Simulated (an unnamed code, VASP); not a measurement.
## Hf5F in VASP and in the unnamed code

```
CELL_PARAMETERS angstrom
5.27790 0.00000 0.00000
0.00000 5.27790 0.00000
0.00000 0.00000 5.27790
ATOMIC_POSITIONS crystal
Hf 0.27249 0.27249 0.27249
Hf 0.72751 0.72751 0.27249
Hf 0.72751 0.27249 0.72751
Hf 0.27249 0.72751 0.72751
Hf 0.00000 0.00000 0.00000
F 0.50000 0.50000 0.50000
```

Alike in both runs: functional PBE; k mesh 4 × 4 × 4; occupations gaussian, width 0.1 eV; no spin polarisation.

The unnamed code relaxed the structure, and its values are those at the end. VASP's run is a single point on that final structure, the one shown.

|  | VASP | unnamed code |
| --- | --- | --- |
| version | VASP 6.6.1 | unnamed code |
| potentials or method | VASP PAW PBE potentials, release 64 (Hf_pv, F) | scalar-relativistic, plane waves, PAW |
| plane-wave cutoff (eV) | 520 | 420 |
| valence electrons in the cell | 57 | 137 |

The unnamed code gave:

* gap on the k mesh at the Fermi level (eV): none
* pressure (GPa): 0.0
* rms of the force components (eV/Å): 0.004

Q: Which values does VASP return?

A: gap on the k mesh at the Fermi level (eV): none; pressure (GPa): -0.8; rms of the force components (eV/Å): 0.044.

A gap of «none» marks a metal or a gap that the smearing closes. VASP's potentials hold 57 valence electrons a cell and the unnamed code's 137, so a difference there can come from the potentials and not from the codes.

Neither program's run includes spin-orbit coupling.

Time and hardware:

- unnamed code: 127 s of wall time on 1 thread of an Arm Neoverse V1, started by `dft run input.yaml --threads 1 --pin off --max-ram 2560MiB --backend cpu --events-out ev --progress --plain --runs-dir out`.

Each time is that of a single run on a shared host, so it is rough. The unnamed code's time covers its whole relaxation, of 9 steps. The unnamed code was a development build.
